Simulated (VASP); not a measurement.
# Li2NbO3 (R-3m) in VASP: single point with PBE

Aim: the single point of Li2NbO3 with PBE.

Everything below comes from runs of VASP 6.6.1. Logs are shortened: lines on timing, memory, paths and dates and some standing lists are left out, and cuts for length are marked.

## 1. The cell of the first run

The structure is trigonal, space group R-3m (No. 166). Conventional cell: a = 5.439 Å, b = 5.439 Å, c = 7.881 Å, α = 90.00°, β = 90.00°, γ = 120.00°. Within 2.6 Å of Li (site symmetry 3m) lie 3 O at 1.98 Å and 1 Nb at 2.52 Å. Nb (site symmetry -3m) has 6 O at 2.05 Å and 2 Li at 2.52 Å within 2.7 Å. Within 2.6 Å of O (site symmetry 2/m) lie 2 Li at 1.98 Å and 2 Nb at 2.05 Å.

The cell was built from a structure type or drawn by symmetry, and may not be a known phase.

## 2. Single point, PBE

The input, INCAR:

```
SYSTEM = Li2NbO3
  PREC = Accurate
  ENCUT = 520
  EDIFF = 1E-7
  ISMEAR = 0
  SIGMA = 0.1
  LREAL = .FALSE.
  LASPH = .TRUE.
  NELM = 60
  ALGO = Normal
  ISIF = 2
  LWAVE = .FALSE.
  LCHARG = .TRUE.
  GGA = PE
  LELF = .TRUE.
  LVHAR = .TRUE.
  NBANDS = 28
```

The input, KPOINTS:

```
regular mesh
0
G
  12 12 12
  0 0 0
```

The input, POSCAR:

```
Li2NbO3
1.0
    2.7194428024      1.5700710340      2.6271213632
   -2.7194428024      1.5700710340      2.6271213632
    0.0000000000     -3.1401420680      2.6271213632
Li Nb O
2 1 3
Direct
    0.1798527492      0.1798527492      0.1798527492
    0.8201472508      0.8201472508      0.8201472508
    0.5000000000      0.5000000000      0.5000000000
    0.5000000000      0.0000000000      0.5000000000
    0.0000000000      0.5000000000      0.5000000000
    0.5000000000      0.5000000000      0.0000000000
```

Potentials or basis: VASP PAW PBE potentials, release 64 (Li_sv, Nb_sv, O).

Command:

```
$ cat potpaw_PBE.64/Li_sv/POTCAR potpaw_PBE.64/Nb_sv/POTCAR potpaw_PBE.64/O/POTCAR > POTCAR
$ mpirun -np 1 vasp_std > vasp.out
```

OUTCAR:

```text
SYSTEM = Li2NbO3
   PREC = Accurate
   ENCUT = 520
   EDIFF = 1E-7
   ISMEAR = 0
   LREAL = .FALSE.
   LASPH = .TRUE.
   NELM = 60
   ISIF = 2
   GGA = PE

 ion  position               nearest neighbor table
   1  0.180  0.180  0.180-   6 1.98   5 1.98   4 1.98   3 2.52
   2  0.820  0.820  0.820-   6 1.98   5 1.98   4 1.98   3 2.52
   3  0.500  0.500  0.500-   6 2.05   6 2.05   4 2.05   5 2.05   4 2.05   5 2.05   1 2.52   2 2.52

   4  0.500  0.000  0.500-   1 1.98   2 1.98   3 2.05   3 2.05
   5  0.000  0.500  0.500-   1 1.98   2 1.98   3 2.05   3 2.05
   6  0.500  0.500  0.000-   1 1.98   2 1.98   3 2.05   3 2.05

  LATTYP: Found a trigonal (rhomboedric) cell.
 ALAT       =     4.0941737707
 COS(alpha) =     0.1176166392

  Lattice vectors:

 A1 = (   2.7194428024,   1.5700710340,   2.6271213632)
 A2 = (  -2.7194428024,   1.5700710340,   2.6271213632)
 A3 = (   0.0000000000,  -3.1401420680,   2.6271213632)

Analysis of symmetry for initial positions (statically):
=====================================================================
 Subroutine PRICEL returns:
 Original cell was already a primitive cell.

 Routine SETGRP: Setting up the symmetry group for a
 trigonal (rhombohedral) supercell.

 Subroutine GETGRP returns: Found 12 space group operations
 (whereof 12 operations were pure point group operations)
 out of a pool of 12 trial point group operations.

The static configuration has the point symmetry D_3d.

Analysis of symmetry for dynamics (positions and initial velocities):
=====================================================================
 Subroutine PRICEL returns:
 Original cell was already a primitive cell.

 Routine SETGRP: Setting up the symmetry group for a
 trigonal (rhombohedral) supercell.

 Subroutine GETGRP returns: Found 12 space group operations
 (whereof 12 operations were pure point group operations)
 out of a pool of 12 trial point group operations.

The dynamic configuration has the point symmetry D_3d.

 Subroutine INISYM returns: Found 12 space group operations
 (whereof 12 operations are pure point group operations),
 and found     1 'primitive' translations

----------------------------------------------------------------------------------------

                                     Primitive cell

  volume of cell :      67.3024

  direct lattice vectors                    reciprocal lattice vectors
     2.719442802  1.570071034  2.627121363     0.183861194  0.106152310  0.126881589
    -2.719442802  1.570071034  2.627121363    -0.183861194  0.106152310  0.126881589
     0.000000000 -3.140142068  2.627121363     0.000000000 -0.212304619  0.126881589

  length of vectors
     4.094173771  4.094173771  4.094173771     0.247330122  0.247330122  0.247330122

  position of ions in fractional coordinates (direct lattice)
     0.179852749  0.179852749  0.179852749
     0.820147251  0.820147251  0.820147251
     0.500000000  0.500000000  0.500000000
     0.500000000  1.000000000  0.500000000
     1.000000000  0.500000000  0.500000000
     0.500000000  0.500000000  1.000000000

  ion indices of the primitive-cell ions
   primitive index   ion index
                 1           1
                 2           2
                 3           3
                 4           4
                 5           5
                 6           6

----------------------------------------------------------------------------------------

 KPOINTS: regular mesh

Automatic generation of k-mesh.
 Grid dimensions read from file:
 generate k-points for:   12   12   12

 Generating k-lattice:

  Cartesian coordinates                     Fractional coordinates (reciprocal lattice)
     0.015321766  0.008846026  0.010573466     0.083333333 -0.000000000 -0.000000000
    -0.015321766  0.008846026  0.010573466    -0.000000000  0.083333333 -0.000000000
     0.000000000 -0.017692052  0.010573466    -0.000000000 -0.000000000  0.083333333

  Length of vectors
     0.020610843  0.020610843  0.020610843

  Shift w.r.t. Gamma in fractional coordinates (k-lattice)
     0.000000000  0.000000000  0.000000000

 Subroutine IBZKPT returns following result:
 ===========================================

 Found    189 irreducible k-points:

 Following reciprocal coordinates:
            Coordinates               Weight
  0.000000  0.000000  0.000000      1.000000
  0.083333 -0.000000  0.000000      6.000000
  0.166667  0.000000 -0.000000      6.000000
  0.250000  0.000000  0.000000      6.000000
  0.333333  0.000000  0.000000      6.000000
  0.416667  0.000000  0.000000      6.000000
[... 16 lines left out ...]
  0.500000  0.166667 -0.000000     12.000000
 -0.416667  0.166667 -0.000000     12.000000
 [... further k-points ...]
   k-points           NKPTS =    189   k-points in BZ     NKDIM =    189   number of bands    NBANDS=     28
   number of dos      NEDOS =    301   number of ions     NIONS =      6
   total plane-waves  NPLWV =  27000
   dimension x,y,z NGX =    30 NGY =   30 NGZ =   30
   dimension x,y,z NGXF=    60 NGYF=   60 NGZF=   60
   ions per type =               2   1   3
   NGX,Y,Z   is equivalent  to a cutoff of  12.18, 12.18, 12.18 a.u.
   NGXF,Y,Z  is equivalent  to a cutoff of  24.36, 24.36, 24.36 a.u.
 SYSTEM =  Li2NbO3
   PREC   = accura    normal or accurate (medium, high low for compatibility)
   ISTART =      0    job   : 0-new  1-cont  2-samecut
   ICHARG =      2    charge: 1-file 2-atom 10-const
   ISPIN  =      1    spin polarized calculation?
   LNONCOLLINEAR =      F non collinear calculations
   LSORBIT =      F    spin-orbit coupling
   LASPH  =      T    aspherical Exc in radial PAW
   ENCUT  =  520.0 eV  38.22 Ry    6.18 a.u.   7.61  7.61  7.61*2*pi/ulx,y,z
   NELM   =     60;   NELMIN=  2; NELMDL= -5     # of ELM steps
   EDIFF  = 0.1E-06   stopping-criterion for ELM
   LREAL  =      F    real-space projection
   EDIFFG = 0.1E-05   stopping-criterion for IOM
   NSW    =      0    number of steps for IOM
   IBRION =     -1    ionic relax: 0-MD 1-quasi-New 2-CG
   NFREE  =      0    steps in history (QN), initial steepest desc. (CG)
   ISIF   =      2    stress and relaxation
   ISYM   =      2    0-nonsym 1-usesym 2-fastsym
   POTIM  = 0.5000    time-step for ionic-motion
   TEBEG  =    0.0;   TEEND  =   0.0 temperature during run
   PSTRESS=    0.0 pullay stress
   NELECT =      37.0000    total number of electrons
   NUPDOWN=      -1.0000    fix difference up-down
   EMIN   =  10.00;   EMAX   =-10.00  energy-range for DOS
   EFERMI =   0.00;   METHOD = LEGACY
   ISMEAR =     0;   SIGMA  =   0.10  broadening in eV -4-tet -1-fermi 0-gaus
   EFERMI_NEDOS =   21; number of points for ismear=-14 and -15
   IALGO  =     38    algorithm
   IMIX   =      4    mixing-type and parameters
     AMIX     =   0.40;   BMIX     =  1.00
     AMIX_MAG =   1.60;   BMIX_MAG =  1.00
  volume/ion in A,a.u.               =      11.22        75.70
  Fermi-wavevector in a.u.,A,eV,Ry     =   1.341112  2.534335 24.471203  1.798583
  Thomas-Fermi vector in A             =   2.469372
   LORBIT       =      0    0 simple, 1 ext, 2 COOP (PROOUT), +10 PAW based schemes
   GGA     = PE    functional components
   LHFCALC =     F    Hartree Fock is set to
   AEXX    =    0.0000 exact exchange contribution
   IVDW    =     0    specifies the selected vdW correction
   LEPSILON=     F    determine dielectric tensor
   LRPA    =     F    only Hartree local field effects (RPA)
 non-spin polarized calculation
 Gauss-broadening in eV      SIGMA  =   0.10
  energy-cutoff  :      520.00
  volume of cell :       67.30
 maximum number of plane-waves:      1830
   NGX = 15   NGY = 15   NGZ = 15

 number of electron      36.9999964 magnetization

 Free energy of the ion-electron system (eV)
  ---------------------------------------------------
  ext. energy  EPLUGINS =         0.00000000
  ---------------------------------------------------
  free energy    TOTEN  =       -41.79661266 eV

  energy without entropy =      -41.79155859  energy(sigma->0) =      -41.79408563

 E-fermi :   6.3336     XC(G=0): -10.0300

 val. band max:        6.3110264833   @ k =  -0.2500   0.1667   0.0833
 cond. band min:       6.3420582252   @ k =  -0.2500   0.1667   0.1667
 fundamental gap:      0.0310317420
 Fermi energy:         6.3336450889

 k-point     1 :       0.0000    0.0000    0.0000
  band No.  band energies     occupation
      1     -50.4517      2.00000
      2     -40.8271      2.00000
      3     -40.8134      2.00000
      4     -26.6054      2.00000
      5     -26.5552      2.00000
      6     -26.5552      2.00000
[... 20 lines left out ...]
     27      14.8336      0.00000
     28      15.1417      0.00000

 k-point     2 :       0.0833   -0.0000    0.0000
  band No.  band energies     occupation
      1     -50.4516      2.00000
      2     -40.8270      2.00000
      3     -40.8135      2.00000
      4     -26.6091      2.00000
      5     -26.5598      2.00000
      6     -26.5550      2.00000
[... 20 lines left out ...]
     27      14.3845      0.00000
     28      15.1278      0.00000

 k-point     3 :       0.1667    0.0000   -0.0000
  band No.  band energies     occupation
      1     -50.4512      2.00000
      2     -40.8267      2.00000
      3     -40.8138      2.00000
      4     -26.6228      2.00000
      5     -26.5684      2.00000
      6     -26.5543      2.00000
[... 20 lines left out ...]
     27      14.1635      0.00000
     28      15.0953      0.00000

 k-point     4 :       0.2500    0.0000    0.0000
  band No.  band energies     occupation
      1     -50.4507      2.00000
      2     -40.8262      2.00000
      3     -40.8143      2.00000
      4     -26.6475      2.00000
      5     -26.5739      2.00000
      6     -26.5534      2.00000
[... 20 lines left out ...]
     27      14.2777      0.00000
     28      15.0688      0.00000

 k-point     5 :       0.3333    0.0000    0.0000
  band No.  band energies     occupation
      1     -50.4502      2.00000
      2     -40.8256      2.00000
      3     -40.8147      2.00000
      4     -26.6752      2.00000
      5     -26.5760      2.00000
      6     -26.5525      2.00000
[... 20 lines left out ...]
     27      14.6071      0.00000
     28      15.0758      0.00000

 k-point     6 :       0.4167    0.0000    0.0000
  band No.  band energies     occupation
      1     -50.4499      2.00000
      2     -40.8252      2.00000
      3     -40.8152      2.00000
      4     -26.6961      2.00000
      5     -26.5767      2.00000
      6     -26.5518      2.00000
[... 463 lines left out ...]
      5     -26.5959      2.00000
      6     -26.5589      2.00000
[... 20 lines left out ...]
     27      14.1207      0.00000
     28      15.2564      0.00000

 k-point    22 :       0.4167    0.1667    0.0000
  band No.  band energies     occupation
      1     -50.4494      2.00000
      2     -40.8249      2.00000
      3     -40.8154      2.00000
      4     -26.6982      2.00000
      5     -26.5974      2.00000
      6     -26.5583      2.00000
[... 20 lines left out ...]
     27      14.3206      0.00000
     28      15.2034      0.00000

 k-point    23 :       0.5000    0.1667   -0.0000
  band No.  band energies     occupation
      1     -50.4492      2.00000
      2     -40.8245      2.00000
      3     -40.8159      2.00000
      4     -26.7057      2.00000
      5     -26.5978      2.00000
      6     -26.5581      2.00000
[... 20 lines left out ...]
     27      14.4115      0.00000
     28      15.1781      0.00000

 k-point    24 :      -0.4167    0.1667   -0.0000
  band No.  band energies     occupation
      1     -50.4494      2.00000
      2     -40.8243      2.00000
      3     -40.8160      2.00000
      4     -26.6982      2.00000
      5     -26.5976      2.00000
      6     -26.5584      2.00000
[... 20 lines left out ...]
     27      14.3463      0.00000
     28      15.2092      0.00000

 [... further k-points ...]
[... 5 lines left out ...]
  --------------------------------------------------------------------------------------
  -------------------------------------------------------------------------------------
  Total       -0.1015297     -0.1015297     -0.1054193      0.0000000     -0.0000000      0.0000000
  in kB       -2.4169805     -2.4169805     -2.5095742      0.0000000     -0.0000000      0.0000000
  external PRESSURE =      -2.4478450 kB  Pullay stress =       0.0000000 kB

 VOLUME and BASIS-vectors are now :
 -----------------------------------------------------------------------------
  energy-cutoff  :      520.00
  volume of cell :       67.30
      direct lattice vectors                 reciprocal lattice vectors
     2.719442802  1.570071034  2.627121363     0.183861194  0.106152310  0.126881589
    -2.719442802  1.570071034  2.627121363    -0.183861194  0.106152310  0.126881589
     0.000000000 -3.140142068  2.627121363     0.000000000 -0.212304619  0.126881589

 POSITION                                       TOTAL-FORCE (eV/Angst)
 -----------------------------------------------------------------------------------
      0.00000      0.00000      1.41748        -0.000000     -0.000000     -0.021800
      0.00000      0.00000      6.46388        -0.000000      0.000000      0.021800
      0.00000      0.00000      3.94068        -0.000000      0.000000      0.000000
      1.35972     -0.78504      2.62712         0.000000      0.000000     -0.000000
     -1.35972     -0.78504      2.62712         0.000000     -0.000000     -0.000000
      0.00000      1.57007      2.62712        -0.000000     -0.000000      0.000000
 -----------------------------------------------------------------------------------
    total drift:                               -0.000000      0.000000      0.000000

  FREE ENERGIE OF THE ION-ELECTRON SYSTEM (eV)
  ---------------------------------------------------
  free  energy   TOTEN  =       -41.7966126579 eV

  energy  without entropy=      -41.7915585943  energy(sigma->0) =      -41.79408563
```

Wall time 6.8 min (1 thread of Intel Xeon 8259CL, shared host); peak memory 0.4 GiB.

Results:

| Property | Result |
| --- | --- |
| Free energy | -41.7966 eV |
| Largest force | 0.022 eV/Å |
| Band gap on the k mesh | zero (an odd number of electrons rules out a gap without spin polarisation) |

Forces on the atoms (eV/Å):
```
Li   0.000  0.000 -0.022
Li   0.000  0.000  0.022
Nb   0.000  0.000  0.000
O    0.000  0.000  0.000
O    0.000  0.000  0.000
O    0.000  0.000  0.000
```

Caveat: the cutoff is under 1.25 times the usual one of these potentials, so pressure, stress and relaxed cells hold a basis-set (Pulay) error; an odd number of electrons without spin polarisation forces a metal; a magnetic or distorted state may lie lower.
